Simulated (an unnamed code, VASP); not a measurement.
# BAs in VASP and in the unnamed code

```
B As
1.0
     2.12755    0.00000    0.00000
     0.00000    3.17406    0.00000
     0.00000    0.00000    4.95098
B As
1 1
Direct
  0.00000 0.50000 0.00000
  0.50000 0.50000 0.50000
```

Alike in both runs: task relaxation of cell and atoms; functional PBEsol-based screened hybrid with a share of 0.25 of exact exchange and HFSCREEN = 0.207; k mesh 6 × 4 × 3; occupations fermi-dirac, width 0.05 eV; no spin polarisation.

```csv
,VASP,unnamed code
version,VASP 6.6.1,unnamed code
potentials or method,"VASP PAW PBE potentials, release 64 (B, As)",unnamed-code PAW
plane-wave cutoff (eV),600,420
valence electrons in the cell,8,18
```

The unnamed code gave:

```
gap on the k mesh at the Fermi level, each at its own relaxed structure (eV)  : none
relaxed volume (Å³/atom)                                                      : 12.32
relaxed length of the cell vector where the two differ most in proportion (Å) : 2.628
```

Task: What did VASP give for the same quantities?

Result: gap on the k mesh at the Fermi level, each at its own relaxed structure (eV): none; relaxed volume (Å³/atom): 12.30; relaxed length of the cell vector where the two differ most in proportion (Å): 2.625.

VASP's potentials were made for PBE, not for PBEsol-based screened hybrid. A gap of «none» marks a metal or a gap that the smearing closes. VASP's potentials hold 8 valence electrons a cell and the unnamed code's 18, so a difference there can come from the potentials and not from the codes.

The k mesh is coarse, so the values compare programs but aren't converged. Noted on VASP's run: the volume moved by over 15 %. Noted on the unnamed code's run: the volume moved by over 15 %; the plane-wave basis is chosen anew once the cell has moved, so the energies of steps on either side of that aren't comparable.

How long it took:

- unnamed code: 235 s of wall time on 1 NVIDIA H100 GPU, with 2 threads of an AMD EPYC 7R13 (Zen 3).

Each time is that of a single run on a host shared with other jobs, which can slow it. The unnamed code's time covers its whole relaxation, of 30 steps. The unnamed code was a development build. These times show the scale of the cost.
